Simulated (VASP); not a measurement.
Set up this calculation in VASP 6.6.1, as the native input.

| Property | Result |
| --- | --- |
| Task | relaxation of cell and atoms |
| Functional | revPBE |
| Dispersion | D4 |
| Potentials or basis | VASP PAW PBE potentials, release 64 (Mo_sv, S) |
| Cutoff | 600 eV |
| k mesh | 10 × 10 × 10 |
| Occupations | fermi-dirac, width 0.05 eV |
| Spin | no spin polarisation |
| Dipole correction | no |
| Further INCAR settings | ALGO = Normal; EDIFF = 1e-06; IBRION = 2; EDIFFG = -0.01; NSW = 60; ISIF = 3 |

The structure of MoS2 lies in POSCAR:

```
MoS2
1.0
    1.5800000000      0.9122134253      6.1500000000
   -1.5800000000      0.9122134253      6.1500000000
    0.0000000000     -1.8244268506      6.1500000000
Mo S
1 2
Direct
    0.0000000000      0.0000000000      0.0000000000
    0.4170000000      0.4170000000      0.4170000000
    0.2500000000      0.2500000000      0.2500000000
```

The input as run:

INCAR

```
SYSTEM = MoS2
  PREC = Accurate
  ENCUT = 600
  EDIFF = 1E-6
  ISMEAR = -1
  SIGMA = 0.05
  LREAL = .FALSE.
  LASPH = .TRUE.
  NELM = 60
  ALGO = Normal
  ISIF = 3
  LWAVE = .FALSE.
  LCHARG = .FALSE.
  GGA = RE
  IVDW = 13
  IBRION = 2
  NSW = 60
  EDIFFG = -0.01
```

KPOINTS

```
regular mesh
0
G
  10 10 10
  0 0 0
```

Potentials or basis: VASP PAW PBE potentials, release 64 (Mo_sv, S).

Run with:

```console
$ cat potpaw_PBE.64/Mo_sv/POTCAR potpaw_PBE.64/S/POTCAR > POTCAR
$ mpirun -np 1 vasp_std > vasp.out
```

It gave:

```
Relaxed volume                        : 16.66 Å³/atom
Relaxed cell                          : a = 6.120 Å, b = 6.120 Å, c = 6.120 Å, α = 29.75°, β = 29.75°, γ = 29.75°
Space group after relaxing (to 0.1 Å) : R3m (No. 160)
Energy gained by relaxing             : 14.2 meV/atom
Ionic steps                           : 23
Pressure after relaxing               : 0.0 GPa
Largest force after relaxing          : 0.005 eV/Å
Band gap on the k mesh                : 0.68 eV (least direct gap 1.98 eV)
Dispersion energy per atom            : -0.842 eV
```

Caveat: the PAW data sets were made with another functional, which shifts forces and pressure a little.

It took 79 min on 1 thread of AMD EPYC 7R13 Processor (Zen 3), on a shared host, peak memory 0.49 GiB.
